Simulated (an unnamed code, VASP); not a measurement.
# One calculation of GaN, two programs

```xyz
4
Lattice="0.0000 -2.2744 -2.2744 0.0000 2.2744 -2.2744 4.5487 0.0000 0.0000" Properties=species:S:1:pos:R:3 pbc="T T T"
Ga    2.2744    0.0000   -2.2744
Ga    0.0000    0.0000    0.0000
N     1.1372    1.1372   -1.1372
N     3.4115   -1.1372   -1.1372
```

Alike in both runs: task single point; functional PBE; k mesh 8 × 8 × 6; occupations gaussian, width 0.05 eV; no spin polarisation.

|  | VASP | unnamed code |
| --- | --- | --- |
| version | VASP 6.6.1 | unnamed code |
| potentials or method | VASP PAW PBE potentials, release 64 (Ga_d, N) | scalar-relativistic, plane waves, PAW |
| plane-wave cutoff (eV) | 520 | 520 |
| valence electrons in the cell | 36 | 36 |

|  | VASP | unnamed code | unnamed code less VASP |
| --- | --- | --- | --- |
| gap on the k mesh at the Fermi level (eV) | 1.55 | 1.54 | -0.003 |
| least direct gap on the mesh (eV) | 1.55 | 1.54 | -0.003 |
| pressure (GPa) | 0.1 | 0.0 | -0.11 |

With one functional, cell and mesh, what is left measures potentials, basis and numerics.

Run times:

|  | VASP | unnamed code |
| --- | --- | --- |
| wall time | not given | 18 s |
| run on | 1 core | 1 thread |
| processor | Intel Xeon 6975P-C (Granite Rapids) | Arm Neoverse N1 |
| launch command | `mpirun -np 1 vasp_std > vasp.out` | `dft run input.yaml --threads 1 --pin off --max-ram 2048MiB --backend cpu --events-out ev --progress --plain --runs-dir out` |

Each run was timed once on a shared host, so it is rough. A run may also have computed things that aren't shown. The unnamed code was a development build.
